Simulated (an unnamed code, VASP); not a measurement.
## Two plane-wave programs on La3Hf

```
CELL_PARAMETERS angstrom
5.11152 0.00000 0.00000
0.00000 5.11152 0.00000
0.00000 0.00000 5.11152
ATOMIC_POSITIONS crystal
Hf 0.00000 0.00000 0.00000
La 0.50000 0.50000 0.00000
La 0.50000 0.00000 0.50000
La 0.00000 0.50000 0.50000
```

Alike in both runs: task single point; functional PBE; k mesh 5 × 5 × 5; occupations fermi-dirac, width 0.05 eV; no spin polarisation.

```csv
,VASP,unnamed code
version,VASP 6.6.1,unnamed code
potentials or method,"VASP PAW PBE potentials, release 64 (Hf_pv, La)",unnamed-code PAW
plane-wave cutoff (eV),520,420
valence electrons in the cell,43,59
```

The unnamed code gave:

* gap on the k mesh at the Fermi level (eV): none
* pressure (GPa): -1.4

Question: Estimate VASP's values.

Answer: gap on the k mesh at the Fermi level (eV): none; pressure (GPa): -1.5.

A gap of «none» marks a metal or a gap that the smearing closes. VASP's potentials hold 43 valence electrons a cell and the unnamed code's 59, so a difference there can come from the potentials and not from the codes.

Neither program's run includes spin-orbit coupling.

Time and hardware:

- unnamed code: 2.8 s of wall time on 2 threads of an Arm Neoverse V1, started by `dft run input.yaml --threads 2 --pin off --max-ram 5120MiB --backend cpu --events-out ev --progress --plain --runs-dir out`.

Each run was timed once on a host shared with other jobs, which can slow it. A time includes anything else that the run computed. The unnamed code was a development build. These times show the scale of the cost.
